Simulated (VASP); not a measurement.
# In (I4/mmm) in VASP: a series of runs

The runs below take In through electric field gradients, with LDA.

Everything below comes from runs of VASP 6.6.1. Logs are shortened: lines on timing, memory, paths and dates and some standing lists are left out, and cuts for length are marked.

### Step 1. The cell of the first run

The structure is tetragonal, space group I4/mmm (No. 139). The conventional cell has a = 3.252 Å, b = 3.252 Å, c = 5.096 Å, α = 90.00°, β = 90.00°, γ = 90.00°. In (site symmetry 4/mmm) has 12 In at 3.25 to 3.43 Å within 4.3 Å.

### Step 2. Electric field gradients, LDA (zz strain of +3 %)

Contents of INCAR:

```
PREC     = Accurate       # precision mode
ENCUT    = 520            # plane-wave cutoff, eV
EDIFF    = 1E-8           # SCF threshold, eV
ISMEAR   = -1             # smearing method
SIGMA    = 0.05           # smearing width, eV
LREAL    = False          # projectors in reciprocal space
LASPH    = True           # aspherical terms in the spheres
NELM     = 60             # most SCF steps
ALGO     = Normal         # electronic algorithm
ISIF     = 2              # what is computed and relaxed
LWAVE    = False          # write WAVECAR
LCHARG   = False          # write CHGCAR
GGA      = CA             # functional
LEFG     = True         
ISYM     = 0            
NBANDS   = 12             # bands
```

Contents of KPOINTS:

```
Automatic mesh
0
Gamma
  12 12 14
```

Contents of POSCAR:

```
In
1.0
   -1.6261500000      1.6261500000      2.5481685000
    1.6261500000     -1.6261500000      2.5481685000
    1.6261500000      1.6261500000     -2.5481685000
In
1
Direct
    0.0000000000      0.0000000000      0.0000000000
```

Potentials or basis: VASP PAW LDA potentials, release 64 (In_d).

On the command line:

```
$ cat potpaw_LDA.64/In_d/POTCAR > POTCAR
$ mpirun -np 1 vasp_std > vasp.out
```

OUTCAR:

```text
PREC = Accurate
   ENCUT = 520
   EDIFF = 1E-8
   ISMEAR = -1
   LREAL = False
   LASPH = True
   NELM = 60
   ISIF = 2
   GGA = CA
   ISYM = 0

 ion  position               nearest neighbor table
   1  0.000  0.000  0.000-

IMPORTANT INFORMATION: All symmetrisations will be switched off!
NOSYMM: (Re-)initialisation of all symmetry stuff for point group C_1.

----------------------------------------------------------------------------------------

                                     Primitive cell

  volume of cell :      26.9531

  direct lattice vectors                    reciprocal lattice vectors
    -1.626150000  1.626150000  2.548168500     0.000000000  0.307474710  0.196219363
     1.626150000 -1.626150000  2.548168500     0.307474710  0.000000000  0.196219363
     1.626150000  1.626150000 -2.548168500     0.307474710  0.307474710  0.000000000

  length of vectors
     3.432475834  3.432475834  3.432475834     0.364750238  0.364750238  0.434834905

  position of ions in fractional coordinates (direct lattice)
     0.000000000  0.000000000  0.000000000

  ion indices of the primitive-cell ions
   primitive index   ion index
                 1           1

----------------------------------------------------------------------------------------

 KPOINTS: Automatic mesh

Automatic generation of k-mesh.
 Grid dimensions read from file:
 generate k-points for:   12   12   14

 Generating k-lattice:

  Cartesian coordinates                     Fractional coordinates (reciprocal lattice)
     0.000000000  0.025622893  0.016351614     0.083333333  0.000000000  0.000000000
     0.025622893  0.000000000  0.016351614     0.000000000  0.083333333  0.000000000
     0.021962479  0.021962479  0.000000000     0.000000000  0.000000000  0.071428571

  Length of vectors
     0.030395853  0.030395853  0.031059636

  Shift w.r.t. Gamma in fractional coordinates (k-lattice)
     0.000000000  0.000000000  0.000000000

 -----------------------------------------------------------------------------
|                                                                             |
|           W    W    AA    RRRRR   N    N  II  N    N   GGGG   !!!           |
|           W    W   A  A   R    R  NN   N  II  NN   N  G    G  !!!           |
[... 114 lines left out ...]
  energy without entropy =       -3.18732836  energy(sigma->0) =       -3.18944895

 E-fermi :   6.8539     XC(G=0): -10.3849

 val. band max:        6.8341352259   @ k =   0.1667  -0.1667   0.4286
 cond. band min:       6.8637202386   @ k =   0.0833   0.3333   0.2857
 fundamental gap:      0.0295850127
 Fermi energy:         6.8539331127

 k-point     1 :       0.0000    0.0000    0.0000
  band No.  band energies     occupation
      1      -7.7344      2.00000
      2      -7.5902      2.00000
      3      -7.5899      2.00000
      4      -7.5515      2.00000
      5      -7.4135      2.00000
      6      -2.4795      2.00000
      7      17.0394      0.00000
      8      17.0398      0.00000
      9      17.1966      0.00000
     10      18.5614      0.00000
     11      20.6386      0.00000
     12      20.8512      0.00000
[... 331 lines left out ...]
 k-point    24 :       0.3333    0.1667    0.0000
  band No.  band energies     occupation
      1      -7.6487      2.00000
      2      -7.6188      2.00000
      3      -7.5561      2.00000
      4      -7.4169      2.00000
      5      -7.3900      2.00000
      6       1.2460      2.00000
      7       6.6480      1.96802
      8      11.4805      0.00000
      9      13.6843      0.00000
     10      17.0579      0.00000
     11      19.5562      0.00000
     12      21.9950      0.00000

 [... further k-points ...]

------------------------ aborting loop because EDIFF is reached ----------------------------------------

  FORCE on cell =-STRESS in cart. coord.  units (eV):
  Direction    XX          YY          ZZ          XY          YZ          ZX
  --------------------------------------------------------------------------------------
  -------------------------------------------------------------------------------------
  Total       -0.6000347     -0.6000342     -0.5862478     -0.0313503      0.0083162      0.0083157
  in kB      -35.6679060    -35.6678771    -34.8483708     -1.8635567      0.4943396      0.4943094
  external PRESSURE =     -35.3947180 kB  Pullay stress =       0.0000000 kB

 VOLUME and BASIS-vectors are now :
 -----------------------------------------------------------------------------
  energy-cutoff  :      520.00
  volume of cell :       26.95
      direct lattice vectors                 reciprocal lattice vectors
    -1.626150000  1.626150000  2.548168500     0.000000000  0.307474710  0.196219363
     1.626150000 -1.626150000  2.548168500     0.307474710  0.000000000  0.196219363
     1.626150000  1.626150000 -2.548168500     0.307474710  0.307474710  0.000000000

 POSITION                                       TOTAL-FORCE (eV/Angst)
 -----------------------------------------------------------------------------------
      0.00000      0.00000      0.00000        -0.000000     -0.000000     -0.000000
 -----------------------------------------------------------------------------------
    total drift:                               -0.000000     -0.000000     -0.000000

  FREE ENERGIE OF THE ION-ELECTRON SYSTEM (eV)
  ---------------------------------------------------
  free  energy   TOTEN  =        -3.1915695481 eV

  energy  without entropy=       -3.1873283607  energy(sigma->0) =       -3.18944895

 Electric field gradients (V/A^2)
---------------------------------------------------------------------
 ion       V_xx      V_yy      V_zz      V_xy      V_xz      V_yz
---------------------------------------------------------------------
   1     -12.898   -12.898    25.797     1.247    -0.832    -0.832
---------------------------------------------------------------------

 Electric field gradients after diagonalization (V/A^2)
 (convention: |V_zz| > |V_xx| > |V_yy|)
----------------------------------------------------------------------
 ion       V_xx      V_yy      V_zz     asymmetry (V_yy - V_xx)/ V_zz
----------------------------------------------------------------------
   1     -14.145   -11.689    25.834       0.095
----------------------------------------------------------------------

           NMR quadrupolar parameters

 Cq : quadrupolar parameter    Cq=e*Q*V_zz/h
 eta: asymmetry parameters     (V_yy - V_xx)/ V_zz
 Q  : nuclear electric quadrupole moment in mb (millibarn)
----------------------------------------------------------------------
 ion       Cq(MHz)       eta       Q (mb)
----------------------------------------------------------------------
   1       0.062       0.095       1.000
----------------------------------------------------------------------
```

OSZICAR:

```text
N       E                     dE             d eps       ncg     rms          rms(c)
DAV:   1     0.783078607286E+02    0.78308E+02   -0.62601E+03 24724   0.135E+03
DAV:   2     0.667358967010E+00   -0.77641E+02   -0.75633E+02 25452   0.292E+02
DAV:   3    -0.313204742684E+01   -0.37994E+01   -0.37873E+01 28968   0.649E+01
DAV:   4    -0.321969323305E+01   -0.87646E-01   -0.87620E-01 30480   0.991E+00
DAV:   5    -0.322351596864E+01   -0.38227E-02   -0.38226E-02 33804   0.182E+00    0.225E+00
DAV:   6    -0.319794196093E+01    0.25574E-01   -0.37835E-02 30560   0.389E+00    0.110E+00
DAV:   7    -0.319215837208E+01    0.57836E-02   -0.10745E-02 33596   0.183E+00    0.239E-01
DAV:   8    -0.319157095777E+01    0.58741E-03   -0.73057E-04 29472   0.499E-01    0.199E-02
DAV:   9    -0.319156935531E+01    0.16025E-05   -0.13120E-05 36648   0.451E-02    0.160E-02
DAV:  10    -0.319156954755E+01   -0.19224E-06   -0.52681E-07 27200   0.840E-03    0.375E-04
DAV:  11    -0.319156954807E+01   -0.51978E-09   -0.25287E-08 27920   0.235E-03
   1 F= -.31915695E+01 E0= -.31894490E+01  d E =-.424119E-02
```

Run time: 2.3 min. Hardware: 1 thread of Intel Xeon 6975P-C (Granite Rapids), shared host; peak memory 0.4 GiB.

What came out:

| Item | Value |
| --- | --- |
| Free energy | -3.1916 eV |
| Pressure | -3.5 GPa |
| Band gap on the k mesh | zero (an odd number of electrons rules out a gap without spin polarisation) |
| Largest electric field gradient by atom | In +25.8 V/Å² |

Stress tensor (GPa, compression positive):
```
-3.57 -0.19  0.05
-0.19 -3.57  0.05
 0.05  0.05 -3.48
```

Levels at points of the mesh, in eV from the Fermi level:
```
           k point  band 4  band 5  band 6  band 7  band 8  band 9
(0.00, 0.00, 0.00)  -14.41  -14.27   -9.33   10.19   10.19   10.34
(0.50, 0.00, 0.00)  -14.21  -14.16   -4.31   -3.19    6.92    9.15
(0.00, 0.50, 0.00)  -14.21  -14.16   -4.31   -3.19    6.92    9.15
(0.50, 0.50, 0.00)  -14.20  -14.08   -1.73   -1.60    3.25    3.88
(0.00, 0.00, 0.50)  -14.20  -14.08   -1.73   -1.60    3.25    3.88
(0.50, 0.00, 0.50)  -14.21  -14.16   -4.31   -3.19    6.92    9.15
(0.00, 0.50, 0.50)  -14.21  -14.16   -4.31   -3.19    6.92    9.15
(0.50, 0.50, 0.50)  -14.16  -14.16   -3.32   -2.67    4.90    4.90
```

Electric field gradients, principal values (V/Å²):
| atom | least | middle | greatest (by size) |
| --- | --- | --- | --- |
| 1 In | -11.689 | -14.145 | 25.834 |

Caveat: the cell differs from its parent crystal (zz strain of +3 %); the cell stands under tension; without QUAD_EFG the Cq values of the log hold for a quadrupole moment of 1 mb, not for the nuclei; spin-orbit coupling is left out, which moves the levels of the heavy elements.

### Step 3. Electric field gradients, LDA (equal xx and yy strain of -1 %)

Contents of INCAR:

```
PREC     = Accurate       # precision mode
ENCUT    = 400            # plane-wave cutoff, eV
EDIFF    = 1E-8           # SCF threshold, eV
ISMEAR   = -1             # smearing method
SIGMA    = 0.05           # smearing width, eV
LREAL    = F              # projectors in reciprocal space
LASPH    = T              # aspherical terms in the spheres
NELM     = 120            # most SCF steps
ALGO     = Normal         # electronic algorithm
ISIF     = 2              # what is computed and relaxed
LWAVE    = F              # write WAVECAR
LCHARG   = F              # write CHGCAR
GGA      = CA             # functional
LEFG     = T            
ISYM     = 0            
NBANDS   = 12             # bands
GGA_COMPAT= F
```

Contents of KPOINTS:

```
regular mesh
0
Gamma
  12 12 14
```

Contents of POSCAR:

```
In
1.0
   -1.6098885000      1.6098885000      2.4739500000
    1.6098885000     -1.6098885000      2.4739500000
    1.6098885000      1.6098885000     -2.4739500000
In
1
Direct
    0.0000000000      0.0000000000      0.0000000000
```

Potentials or basis: VASP PAW LDA potentials, release 64 (In_d).

On the command line:

```
$ cat potpaw_LDA.64/In_d/POTCAR > POTCAR
$ mpirun -np 1 vasp_std > vasp.out
```

OUTCAR:

```text
PREC = Accurate
   ENCUT = 400
   EDIFF = 1E-8
   ISMEAR = -1
   LREAL = F
   LASPH = T
   NELM = 120
   ISIF = 2
   GGA = CA
   ISYM = 0

 ion  position               nearest neighbor table
   1  0.000  0.000  0.000-

IMPORTANT INFORMATION: All symmetrisations will be switched off!
NOSYMM: (Re-)initialisation of all symmetry stuff for point group C_1.

----------------------------------------------------------------------------------------

                                     Primitive cell

  volume of cell :      25.6474

  direct lattice vectors                    reciprocal lattice vectors
    -1.609888500  1.609888500  2.473950000     0.000000000  0.310580515  0.202105944
     1.609888500 -1.609888500  2.473950000     0.310580515  0.000000000  0.202105944
     1.609888500  1.609888500 -2.473950000     0.310580515  0.310580515  0.000000000

  length of vectors
     3.362128874  3.362128874  3.362128874     0.370549685  0.370549685  0.439227177

  position of ions in fractional coordinates (direct lattice)
     0.000000000  0.000000000  0.000000000

  ion indices of the primitive-cell ions
   primitive index   ion index
                 1           1

----------------------------------------------------------------------------------------

 KPOINTS: regular mesh

Automatic generation of k-mesh.
 Grid dimensions read from file:
 generate k-points for:   12   12   14

 Generating k-lattice:

[... 147 lines left out ...]
      8      18.0468      0.00000
      9      18.2318      0.00000
     10      19.1901      0.00000
     11      21.6328      0.00000
     12      21.7734      0.00000
[... 331 lines left out ...]
 k-point    24 :       0.3333    0.1667    0.0000
  band No.  band energies     occupation
      1      -7.1424      2.00000
      2      -7.1045      2.00000
      3      -7.0374      2.00000
      4      -6.8707      2.00000
      5      -6.8447      2.00000
      6       1.6573      2.00000
      7       7.1574      1.98960
      8      12.1509      0.00000
      9      14.7286      0.00000
     10      17.7597      0.00000
     11      20.7450      0.00000
     12      22.8025      0.00000

 [... further k-points ...]

------------------------ aborting loop because EDIFF is reached ----------------------------------------

  FORCE on cell =-STRESS in cart. coord.  units (eV):
  Direction    XX          YY          ZZ          XY          YZ          ZX
  --------------------------------------------------------------------------------------
  -------------------------------------------------------------------------------------
  Total       -0.3088669     -0.3088638     -0.2531754     -0.0393352      0.0182557      0.0182544
  in kB      -19.2947612    -19.2945677    -15.8157408     -2.4572493      1.1404254      1.1403452
  external PRESSURE =     -18.1350232 kB  Pullay stress =       0.0000000 kB

 VOLUME and BASIS-vectors are now :
 -----------------------------------------------------------------------------
  energy-cutoff  :      400.00
  volume of cell :       25.65
      direct lattice vectors                 reciprocal lattice vectors
    -1.609888500  1.609888500  2.473950000     0.000000000  0.310580515  0.202105944
     1.609888500 -1.609888500  2.473950000     0.310580515  0.000000000  0.202105944
     1.609888500  1.609888500 -2.473950000     0.310580515  0.310580515  0.000000000

 POSITION                                       TOTAL-FORCE (eV/Angst)
 -----------------------------------------------------------------------------------
      0.00000      0.00000      0.00000        -0.000000     -0.000001      0.000000
 -----------------------------------------------------------------------------------
    total drift:                               -0.000000     -0.000001      0.000000

  FREE ENERGIE OF THE ION-ELECTRON SYSTEM (eV)
  ---------------------------------------------------
  free  energy   TOTEN  =        -3.2125577682 eV

  energy  without entropy=       -3.2085410418  energy(sigma->0) =       -3.21054940

 Electric field gradients (V/A^2)
---------------------------------------------------------------------
 ion       V_xx      V_yy      V_zz      V_xy      V_xz      V_yz
---------------------------------------------------------------------
   1     -10.920   -10.920    21.840     2.326    -1.369    -1.369
---------------------------------------------------------------------

 Electric field gradients after diagonalization (V/A^2)
 (convention: |V_zz| > |V_xx| > |V_yy|)
----------------------------------------------------------------------
 ion       V_xx      V_yy      V_zz     asymmetry (V_yy - V_xx)/ V_zz
----------------------------------------------------------------------
   1     -13.247    -8.717    21.963       0.206
----------------------------------------------------------------------

           NMR quadrupolar parameters

 Cq : quadrupolar parameter    Cq=e*Q*V_zz/h
 eta: asymmetry parameters     (V_yy - V_xx)/ V_zz
 Q  : nuclear electric quadrupole moment in mb (millibarn)
----------------------------------------------------------------------
 ion       Cq(MHz)       eta       Q (mb)
----------------------------------------------------------------------
   1       0.053       0.206       1.000
----------------------------------------------------------------------
```

stdout:

```text
POSCAR found type information on POSCAR In
 POSCAR found :  1 types and       1 ions
 scaLAPACK will be used
 LDA part: xc-table for (Slater(with rela. corr.)+CA(PZ))
 , standard interpolation
 -----------------------------------------------------------------------------
[... 26 lines left out ...]
     0.0000778    -0.0086502     0.0055471     0.2514122     0.0055481     0.0000006
     0.0001071    -0.0086502     0.0055471     0.2514122     0.0055481     0.0000006
     0.0001475    -0.0086502     0.0055471     0.2514122     0.0055481     0.0000006

     0.0000565    -2.1363860     1.2597805   -17.4565779     1.2597779     0.0000108
     0.0000778    -2.1362135     1.2596789   -17.4545889     1.2596763     0.0000108
     0.0001071    -2.1359403     1.2595180   -17.4513988     1.2595154     0.0000108
     0.0001475    -2.1355096     1.2592643   -17.4463030     1.2592618     0.0000108
```

It took 3.8 min on 1 thread of Oxide Virtual Turin-like, shared host; peak memory 0.26 GiB.

What came out:

| Quantity | Value |
| --- | --- |
| Free energy | -3.2126 eV |
| Pressure | -1.8 GPa |
| Band gap on the k mesh | zero (an odd number of electrons rules out a gap without spin polarisation) |
| Largest electric field gradient by atom | In +22.0 V/Å² |

Stress tensor (GPa, compression positive):
```
-1.93 -0.25  0.11
-0.25 -1.93  0.11
 0.11  0.11 -1.58
```

Levels at points of the mesh, in eV from the Fermi level:
```csv
k point,band 3,band 4,band 5,band 6,band 7,band 8,band 9,band 10
"(0.00, 0.00, 0.00)",-14.50,-14.43,-14.30,-9.68,10.63,10.63,10.81,11.77
"(0.50, 0.00, 0.00)",-14.49,-14.22,-14.17,-4.34,-3.41,7.45,9.32,11.34
"(0.00, 0.50, 0.00)",-14.49,-14.22,-14.17,-4.34,-3.41,7.45,9.32,11.34
"(0.50, 0.50, 0.00)",-14.21,-14.20,-14.10,-1.95,-1.59,3.47,3.97,7.18
"(0.00, 0.00, 0.50)",-14.21,-14.20,-14.10,-1.95,-1.59,3.47,3.97,7.18
"(0.50, 0.00, 0.50)",-14.49,-14.22,-14.17,-4.34,-3.41,7.45,9.32,11.34
"(0.00, 0.50, 0.50)",-14.49,-14.22,-14.17,-4.34,-3.41,7.45,9.32,11.34
"(0.50, 0.50, 0.50)",-14.20,-14.17,-14.17,-3.06,-2.76,4.85,4.85,8.50
```

Electric field gradients, principal values (V/Å²):
| atom | least | middle | greatest (by size) |
| --- | --- | --- | --- |
| 1 In | -8.717 | -13.247 | 21.963 |

Caveat: the cell differs from its parent crystal (equal xx and yy strain of -1 %); without QUAD_EFG the Cq values of the log hold for a quadrupole moment of 1 mb, not for the nuclei; spin-orbit coupling is left out, which moves the levels of the heavy elements.

The gap in the log of VASP goes by the Fermi energy; the results here count the filled bands.